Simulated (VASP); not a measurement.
Write the native input for VASP 6.6.1 that does the following.

* Task: single point
* Functional: PBE
* Dispersion: D3(BJ)
* Potentials or basis: VASP PAW PBE potentials, release 64 (C)
* Cutoff: 520 eV
* k mesh: 14 × 10 × 8
* Occupations: gaussian, width 0.03 eV
* Spin: no spin polarisation
* Dipole correction: no
* Further INCAR settings: ALGO = Normal; EDIFF = 1e-06; NBANDS = 16

The structure of C lies in POSCAR:

```
C
1.0
   -1.2327815062      2.1341012746      0.0000000000
   -1.2327815062      0.0000000000     -3.3978816559
   -3.6983445185     -2.1341012746      0.0000000000
C
4
Direct
    0.2447650744      0.0213073401      0.9113493727
    0.7553247254     -0.0213073401      0.4219540273
    0.2471769318      0.0111834093      0.5805724131
    0.7527332684     -0.0111834093      0.0861241869
```

This cell differs from its parent crystal: atoms displaced along several vibrational modes.

One way to write it, as run:

INCAR

```
SYSTEM = C
PREC     = Accurate       ! precision mode
ENCUT    = 520            ! plane-wave cutoff, eV
EDIFF    = 1E-6           ! SCF threshold, eV
ISMEAR   = 0              ! smearing method
SIGMA    = 0.03           ! smearing width, eV
LREAL    = .FALSE.        ! projectors in reciprocal space
LASPH    = .TRUE.         ! aspherical terms in the spheres
NELM     = 100            ! most SCF steps
ALGO     = Normal         ! electronic algorithm
ISIF     = 2              ! what is computed and relaxed
LWAVE    = .FALSE.        ! write WAVECAR
LCHARG   = .FALSE.        ! write CHGCAR
GGA      = PE             ! functional
IVDW     = 12             ! dispersion correction
NBANDS   = 16             ! bands
```

KPOINTS

```
regular mesh
0
G
  14 10 8
  0 0 0
```

Potentials or basis: VASP PAW PBE potentials, release 64 (C).

Command:

```console
$ cat potpaw_PBE.64/C/POTCAR > POTCAR
$ mpirun -np 1 vasp_std > vasp.out
```

It gave:

```yaml
Pressure: -0.6 GPa
Largest_force: 1.153 eV/Å
Dispersion_energy_per_atom: -0.154 eV
```

Caveat: the cell differs from its parent crystal (atoms displaced along several vibrational modes); forces of over 1 eV/Å act on the atoms, so gaps and moduli don't describe the material at rest.

Wall time 5.4 min on 1 thread of Intel Xeon 8259CL (shared host), peak memory 0.3 GiB.
